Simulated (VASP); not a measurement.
Write the native input for VASP 6.6.1 that does the following.

* Task: single point
* Functional: PBE
* Potentials or basis: VASP PAW PBE potentials, release 64 (Be)
* Cutoff: 520 eV
* k mesh: 13 × 13 × 13
* Occupations: fermi-dirac, width 0.08 eV
* Spin: no spin polarisation
* Dipole correction: no
* Further INCAR settings: ALGO = Normal; EDIFF = 1e-06; NBANDS = 9

The structure of Be lies in POSCAR:

```
Be
1.0
    0.0000000000      2.4153692854      2.4153692854
    2.4153692854      0.0000000000      2.4153692854
    2.4153692854      2.4153692854      0.0000000000
Be
2
Direct
    0.0000000000      0.0000000000      0.0000000000
    0.2500000000      0.2500000000      0.2500000000
```

This cell differs from its parent crystal: volume scaled by 0.96.

These files were run (other wordings do the same):

INCAR

```
  ALGO = Normal
  EDIFF = 1E-6
  ENCUT = 520
  GGA = PE
  ISIF = 2
  ISMEAR = -1
  LASPH = T
  LCHARG = F
  LREAL = F
  LWAVE = F
  NBANDS = 9
  NELM = 80
  PREC = Accurate
  SIGMA = 0.08
```

KPOINTS

```
k-points
0
Gamma
  13 13 13
```

Potentials or basis: VASP PAW PBE potentials, release 64 (Be).

The run is started by

```sh
$ cat potpaw_PBE.64/Be/POTCAR > POTCAR
$ mpirun -np 1 vasp_std > vasp.out
```

It gave:

```yaml
Pressure: 2.0 GPa
Band_gap_on_the_k_mesh: zero (band 2 reaches 6.91 eV, above the bottom of band 3 at 0.58 eV)
```

It took 30 s on 1 thread of AMD EPYC 7R13, on a shared host, peak memory 0.13 GiB.
